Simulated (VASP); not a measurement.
# MgO in VASP: single point with PBE+D3(BJ)

Aim: the single point of MgO with PBE+D3(BJ).

Everything below comes from runs of VASP 6.6.1. Logs are shortened: lines on timing, memory, paths and dates and some standing lists are left out, and cuts for length are marked.

## 1. The cell of the first run

The cell holds a slab with vacuum, 4 atoms: a = 3.295 Å, b = 3.295 Å, c = 17.500 Å, α = 90.00°, β = 90.00°, γ = 120.00°.

## 2. Single point, PBE+D3(BJ)

Contents of INCAR:

```
  PREC = Accurate
  ENCUT = 520
  EDIFF = 1E-6
  ISMEAR = 0
  SIGMA = 0.05
  LREAL = F
  LASPH = T
  NELM = 120
  ALGO = Normal
  ISIF = 2
  LWAVE = F
  LCHARG = T
  LDIPOL = T
  IDIPOL = 3
  DIPOL = 0.5 0.5 0.383
  GGA = PE
  IVDW = 12
  LELF = T
  LVHAR = T
  LVACPOTAV = T
  NBANDS = 16
  GGA_COMPAT = F
  NELMDL = -8
```

Contents of KPOINTS:

```
regular mesh
0
Gamma
  9 9 1
```

Contents of POSCAR:

```
MgO
1.0
    3.2945170974      0.0000000000      0.0000000000
   -1.6472585487      2.8531354995      0.0000000000
    0.0000000000      0.0000000000     17.5000000000
Mg O
2 2
Direct
    0.3333333333      0.6666666667      0.2571428571
    0.5000000000      1.0000000000      0.5085714286
    0.6666666667      0.3333333333      0.2571428571
    0.8333333333      0.6666666667      0.5085714286
```

Potentials or basis: VASP PAW PBE potentials, release 64 (Mg, O).

Started as:

```sh
cat potpaw_PBE.64/Mg/POTCAR potpaw_PBE.64/O/POTCAR > POTCAR
mpirun -np 1 vasp_std > vasp.out
```

OUTCAR:

```text
PREC = Accurate
   ENCUT = 520
   EDIFF = 1E-6
   ISMEAR = 0
   LREAL = F
   LASPH = T
   NELM = 120
   ISIF = 2
   GGA = PE
   IVDW = 12
   NELMDL = -8
 IVDW          = 12

 ion  position               nearest neighbor table
   1  0.333  0.667  0.257-   3 1.90   3 1.90   3 1.90
   2  0.500  0.000  0.509-   4 1.90   4 1.90   4 1.90
   3  0.667  0.333  0.257-   1 1.90   1 1.90   1 1.90
   4  0.833  0.667  0.509-   2 1.90   2 1.90   2 1.90

  LATTYP: Found a hexagonal cell.
 ALAT       =     3.2945170974
 C/A-ratio  =     5.3118558753

  Lattice vectors:

 A1 = (   3.2945170974,   0.0000000000,   0.0000000000)
 A2 = (  -1.6472585487,   2.8531354995,   0.0000000000)
 A3 = (   0.0000000000,   0.0000000000,  17.5000000000)

Analysis of symmetry for initial positions (statically):
=====================================================================
 Subroutine PRICEL returns:
 Original cell was already a primitive cell.

 Routine SETGRP: Setting up the symmetry group for a
 hexagonal supercell.

 Subroutine GETGRP returns: Found  2 space group operations
 (whereof  2 operations were pure point group operations)
 out of a pool of 24 trial point group operations.

The static configuration has the point symmetry C_1h.

Analysis of symmetry for dynamics (positions and initial velocities):
=====================================================================
 Subroutine PRICEL returns:
 Original cell was already a primitive cell.

 Routine SETGRP: Setting up the symmetry group for a
 hexagonal supercell.

 Subroutine GETGRP returns: Found  2 space group operations
 (whereof  2 operations were pure point group operations)
 out of a pool of 24 trial point group operations.

The dynamic configuration has the point symmetry C_1h.

 Subroutine INISYM returns: Found  2 space group operations
 (whereof  2 operations are pure point group operations),
 and found     1 'primitive' translations

----------------------------------------------------------------------------------------

                                     Primitive cell

  volume of cell :     164.4948

  direct lattice vectors                    reciprocal lattice vectors
     3.294517097  0.000000000  0.000000000     0.303534621  0.175245795  0.000000000
    -1.647258549  2.853135500  0.000000000     0.000000000  0.350491591  0.000000000
     0.000000000  0.000000000 17.500000000     0.000000000  0.000000000  0.057142857

  length of vectors
     3.294517097  3.294517097 17.500000000     0.350491591  0.350491591  0.057142857

  position of ions in fractional coordinates (direct lattice)
     0.333333333  0.666666667  0.257142857
     0.500000000  0.000000000  0.508571429
     0.666666667  0.333333333  0.257142857
     0.833333333  0.666666667  0.508571429

  ion indices of the primitive-cell ions
   primitive index   ion index
                 1           1
                 2           2
                 3           3
                 4           4

----------------------------------------------------------------------------------------

 KPOINTS: regular mesh

Automatic generation of k-mesh.
 Grid dimensions read from file:
 generate k-points for:    9    9    1

 Generating k-lattice:

  Cartesian coordinates                     Fractional coordinates (reciprocal lattice)
     0.033726069  0.019471755  0.000000000     0.111111111  0.000000000  0.000000000
     0.000000000  0.038943510  0.000000000     0.000000000  0.111111111  0.000000000
     0.000000000  0.000000000  0.057142857     0.000000000  0.000000000  1.000000000

  Length of vectors
     0.038943510  0.038943510  0.057142857

  Shift w.r.t. Gamma in fractional coordinates (k-lattice)
     0.000000000  0.000000000  0.000000000

 Subroutine IBZKPT returns following result:
 ===========================================

 Found     25 irreducible k-points:

 Following reciprocal coordinates:
            Coordinates               Weight
  0.000000  0.000000  0.000000      1.000000
  0.111111  0.000000  0.000000      4.000000
  0.000000  0.111111  0.000000      2.000000
  0.222222  0.000000  0.000000      4.000000
  0.000000  0.222222  0.000000      2.000000
  0.333333 -0.000000  0.000000      4.000000
[... 16 lines left out ...]
 -0.222222 -0.444444  0.000000      4.000000
  0.444444  0.333333  0.000000      4.000000
   k-points           NKPTS =     25   k-points in BZ     NKDIM =     25   number of bands    NBANDS=     16
   number of dos      NEDOS =    301   number of ions     NIONS =      4
   total plane-waves  NPLWV = 109760
   dimension x,y,z NGX =    28 NGY =   28 NGZ =  140
   dimension x,y,z NGXF=    56 NGYF=   56 NGZF=  280
   ions per type =               2   2
   NGX,Y,Z   is equivalent  to a cutoff of  14.13, 14.13, 13.30 a.u.
   NGXF,Y,Z  is equivalent  to a cutoff of  28.26, 28.26, 26.60 a.u.
 SYSTEM =  unknown system
   PREC   = accura    normal or accurate (medium, high low for compatibility)
   ISTART =      0    job   : 0-new  1-cont  2-samecut
   ICHARG =      2    charge: 1-file 2-atom 10-const
   ISPIN  =      1    spin polarized calculation?
   LNONCOLLINEAR =      F non collinear calculations
   LSORBIT =      F    spin-orbit coupling
   LASPH  =      T    aspherical Exc in radial PAW
   ENCUT  =  520.0 eV  38.22 Ry    6.18 a.u.   6.13  6.13 32.54*2*pi/ulx,y,z
   NELM   =    120;   NELMIN=  2; NELMDL= -8     # of ELM steps
   EDIFF  = 0.1E-05   stopping-criterion for ELM
   LREAL  =      F    real-space projection
   EDIFFG = 0.1E-04   stopping-criterion for IOM
   NSW    =      0    number of steps for IOM
   IBRION =     -1    ionic relax: 0-MD 1-quasi-New 2-CG
   NFREE  =      0    steps in history (QN), initial steepest desc. (CG)
   ISIF   =      2    stress and relaxation
   ISYM   =      2    0-nonsym 1-usesym 2-fastsym
   POTIM  = 0.5000    time-step for ionic-motion
   TEBEG  =    0.0;   TEEND  =   0.0 temperature during run
   PSTRESS=    0.0 pullay stress
   NELECT =      16.0000    total number of electrons
   NUPDOWN=      -1.0000    fix difference up-down
   EMIN   =  10.00;   EMAX   =-10.00  energy-range for DOS
   EFERMI =   0.00;   METHOD = LEGACY
   ISMEAR =     0;   SIGMA  =   0.05  broadening in eV -4-tet -1-fermi 0-gaus
   EFERMI_NEDOS =   21; number of points for ismear=-14 and -15
   IALGO  =     38    algorithm
   IMIX   =      4    mixing-type and parameters
     AMIX     =   0.40;   BMIX     =  1.00
     AMIX_MAG =   1.60;   BMIX_MAG =  1.00
  volume/ion in A,a.u.               =      41.12       277.52
  Fermi-wavevector in a.u.,A,eV,Ry     =   0.752889  1.422753  7.712345  0.566841
  Thomas-Fermi vector in A             =   1.850203
   LORBIT       =      0    0 simple, 1 ext, 2 COOP (PROOUT), +10 PAW based schemes
   GGA     = PE    functional components
   LHFCALC =     F    Hartree Fock is set to
   AEXX    =    0.0000 exact exchange contribution
   IVDW    =    12    specifies the selected vdW correction
   LEPSILON=     F    determine dielectric tensor
   LRPA    =     F    only Hartree local field effects (RPA)
 non-spin polarized calculation
 Gauss-broadening in eV      SIGMA  =   0.05
  energy-cutoff  :      520.00
  volume of cell :      164.49
 maximum number of plane-waves:      4470
 NGX is ok and might be reduce to    28
   NGX = 13   NGY = 13   NGZ = 65

 dipolmoment           0.000000      0.000000     -0.000002 electrons x Angstroem

 number of electron      15.9999997 magnetization

 dipolmoment           0.000000      0.000000      0.000448 electrons x Angstroem

 Free energy of the ion-electron system (eV)
  ---------------------------------------------------
  ext. energy  EPLUGINS =         0.00000000
  ---------------------------------------------------
  free energy    TOTEN  =       -21.97103776 eV

  energy without entropy =      -21.97103776  energy(sigma->0) =      -21.97103776

 E-fermi :  -3.3239     XC(G=0):  -3.8699

 val. band max:       -3.6232862390   @ k =   0.3333   0.3333   0.0000
 cond. band min:      -0.6400094563   @ k =   0.0000   0.0000   0.0000
 fundamental gap:      2.9832767827
 Fermi energy:        -3.3238761857

 k-point     1 :       0.0000    0.0000    0.0000
  band No.  band energies     occupation
      1     -19.0147      2.00000
      2     -19.0034      2.00000
      3      -4.7979      2.00000
      4      -4.4502      2.00000
      5      -3.9920      2.00000
      6      -3.9919      2.00000
[... 8 lines left out ...]
     15       4.8970      0.00000
     16       7.6331      0.00000

 k-point     2 :       0.1111    0.0000    0.0000
  band No.  band energies     occupation
      1     -18.9684      2.00000
      2     -18.9574      2.00000
      3      -4.7029      2.00000
      4      -4.3888      2.00000
      5      -4.3196      2.00000
      6      -4.2811      2.00000
[... 8 lines left out ...]
     15       5.1321      0.00000
     16       7.8249      0.00000

 k-point     3 :       0.0000    0.1111    0.0000
  band No.  band energies     occupation
      1     -18.9683      2.00000
      2     -18.9574      2.00000
      3      -4.7028      2.00000
      4      -4.3903      2.00000
      5      -4.3168      2.00000
      6      -4.2811      2.00000
[... 8 lines left out ...]
     15       5.1325      0.00000
     16       7.8286      0.00000

 k-point     4 :       0.2222    0.0000    0.0000
  band No.  band energies     occupation
      1     -18.8488      2.00000
      2     -18.8386      2.00000
      3      -5.0024      2.00000
      4      -4.9566      2.00000
      5      -4.4275      2.00000
      6      -4.1575      2.00000
[... 8 lines left out ...]
     15       5.7690      0.00000
     16       7.8894      0.00000

 k-point     5 :       0.0000    0.2222    0.0000
  band No.  band energies     occupation
      1     -18.8488      2.00000
      2     -18.8387      2.00000
      3      -4.9985      2.00000
      4      -4.9595      2.00000
      5      -4.4257      2.00000
      6      -4.1588      2.00000
[... 8 lines left out ...]
     15       5.7742      0.00000
     16       7.8752      0.00000

 k-point     6 :       0.3333   -0.0000    0.0000
  band No.  band energies     occupation
      1     -18.7086      2.00000
      2     -18.6992      2.00000
      3      -5.6089      2.00000
      4      -5.5626      2.00000
      5      -4.1644      2.00000
      6      -4.1564      2.00000
[... 8 lines left out ...]
     15       6.2987      0.00000
     16       6.9165      0.00000
[... 267 lines left out ...]
 k-point    21 :      -0.4444    0.2222    0.0000
  band No.  band energies     occupation
      1     -18.6468      2.00000
      2     -18.6377      2.00000
      3      -5.5910      2.00000
      4      -5.5479      2.00000
      5      -4.5386      2.00000
      6      -4.5272      2.00000
[... 8 lines left out ...]
     15       6.5048      0.00000
     16       6.9291      0.00000

 k-point    22 :       0.3333    0.2222    0.0000
  band No.  band energies     occupation
      1     -18.5750      2.00000
      2     -18.5664      2.00000
      3      -5.6676      2.00000
      4      -5.6296      2.00000
      5      -4.8090      2.00000
      6      -4.7892      2.00000
[... 8 lines left out ...]
     15       6.4465      0.00000
     16       6.5551      0.00000

 k-point    23 :      -0.2222   -0.4444    0.0000
  band No.  band energies     occupation
      1     -18.5749      2.00000
      2     -18.5665      2.00000
      3      -5.6615      2.00000
      4      -5.6347      2.00000
      5      -4.8098      2.00000
      6      -4.7890      2.00000
[... 8 lines left out ...]
     15       6.3712      0.00000
     16       6.6447      0.00000

 k-point    24 :       0.4444    0.3333    0.0000
  band No.  band energies     occupation
      1     -18.5750      2.00000
      2     -18.5663      2.00000
      3      -5.6682      2.00000
      4      -5.6300      2.00000
      5      -4.8068      2.00000
      6      -4.7906      2.00000
[... 8 lines left out ...]
     15       6.4425      0.00000
     16       6.7715      0.00000

 [... further k-points ...]

------------------------ aborting loop because EDIFF is reached ----------------------------------------

 Edisp (eV)   -0.40347

 E8    (eV) :    -0.1619

  FORCE on cell =-STRESS in cart. coord.  units (eV):
  Direction    XX          YY          ZZ          XY          YZ          ZX
  --------------------------------------------------------------------------------------
  -------------------------------------------------------------------------------------
  Total      -0.16928    -0.12359    -0.34456     0.00000     0.08299     0.00000
  in kB      -1.64881    -1.20377    -3.35602     0.00000     0.80828     0.00000
  external pressure =       -2.07 kB  Pullay stress =        0.00 kB

 VOLUME and BASIS-vectors are now :
 -----------------------------------------------------------------------------
  energy-cutoff  :      520.00
  volume of cell :      164.49
      direct lattice vectors                 reciprocal lattice vectors
     3.294517097  0.000000000  0.000000000     0.303534621  0.175245795  0.000000000
    -1.647258549  2.853135500  0.000000000     0.000000000  0.350491591  0.000000000
     0.000000000  0.000000000 17.500000000     0.000000000  0.000000000  0.057142857

 POSITION                                       TOTAL-FORCE (eV/Angst)
 -----------------------------------------------------------------------------------
     -0.00000      1.90209      4.50000         0.000000     -0.006006      0.064434
      1.64726      0.00000      8.90000         0.000000      0.012912     -0.066754
      1.64726      0.95105      4.50000        -0.000000     -0.012838      0.003176
      1.64726      1.90209      8.90000         0.000000      0.005931     -0.000857
 -----------------------------------------------------------------------------------
    total drift:                               -0.000000      0.000069      0.000206

  FREE ENERGIE OF THE ION-ELECTRON SYSTEM (eV)
  ---------------------------------------------------
  free  energy   TOTEN  =       -22.3745094956 eV

  energy  without entropy=      -22.3745094956  energy(sigma->0) =      -22.37450950

 vacuum level on the upper side and lower side of the slab         1.886         1.878
```

Run time: 1.8 min. Hardware: 1 thread of AMD EPYC 7R43 (Zen 3), shared host; peak memory 0.3 GiB.

Results:

| Item | Value |
| --- | --- |
| Free energy | -22.3745 eV |
| Largest force | 0.068 eV/Å |
| Band gap on the k mesh | 2.98 eV, indirect (least direct gap 3.34 eV) |
| Dispersion energy per atom | -0.101 eV |

Forces in eV/Å, atoms in the order of the input:
```
Mg   0.000 -0.006  0.064
Mg   0.000  0.013 -0.067
O    0.000 -0.013  0.003
O    0.000  0.006 -0.001
```
